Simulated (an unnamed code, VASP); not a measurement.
Two plane-wave programs on Be2NiH

```
Be Ni H
1.0
     3.58620    0.00000    0.00000
     0.00000    3.58620    0.00000
     0.00000    0.00000    2.54048
Be Ni H
2 1 1
Direct
  0.00000 0.50000 0.50000
  0.50000 0.00000 0.50000
  0.00000 0.00000 0.00000
  0.50000 0.50000 0.50000
```

Alike in both runs: functional PBE; k mesh 14 × 14 × 18; occupations gaussian, width 0.1 eV; no spin polarisation.

The unnamed code relaxed the structure, and its values are those at the end. VASP's run is a single point on that final structure, the one shown.

|  | VASP | unnamed code |
| --- | --- | --- |
| version | VASP 6.6.1 | unnamed code |
| potentials or method | VASP PAW PBE potentials, release 64 (Be, Ni_sv_GW, H) | scalar-relativistic, plane waves, PAW |
| plane-wave cutoff (eV) | 690 | 420 |
| valence electrons in the cell | 23 | 23 |

The unnamed code gave:

| Item | Value |
| --- | --- |
| gap on the k mesh at the Fermi level (eV) | none |
| pressure (GPa) | 0.0 |

Question: Estimate VASP's values.

Answer: gap on the k mesh at the Fermi level (eV): none; pressure (GPa): -1.5.

A gap of «none» marks a metal or a gap that the smearing closes. The functional is the same, so the differences come from potentials, cutoffs and numerics.

Cost of the runs:

|  | unnamed code | VASP |
| --- | --- | --- |
| wall time | 53 s | not given |
| run on | 1 thread | 1 core |
| processor | Arm Neoverse V2 | AMD EPYC 7R13 (Zen 3) |
| launch command | `dft run input.yaml --threads 1 --pin off --max-ram 2560MiB --backend cpu --events-out ev --progress --plain --runs-dir out` | `mpirun -np 1 vasp_std > vasp.out` |

Each run was timed once on a shared host, so it is rough. The unnamed code's time covers its whole relaxation, of 5 steps. The unnamed code was a development build.
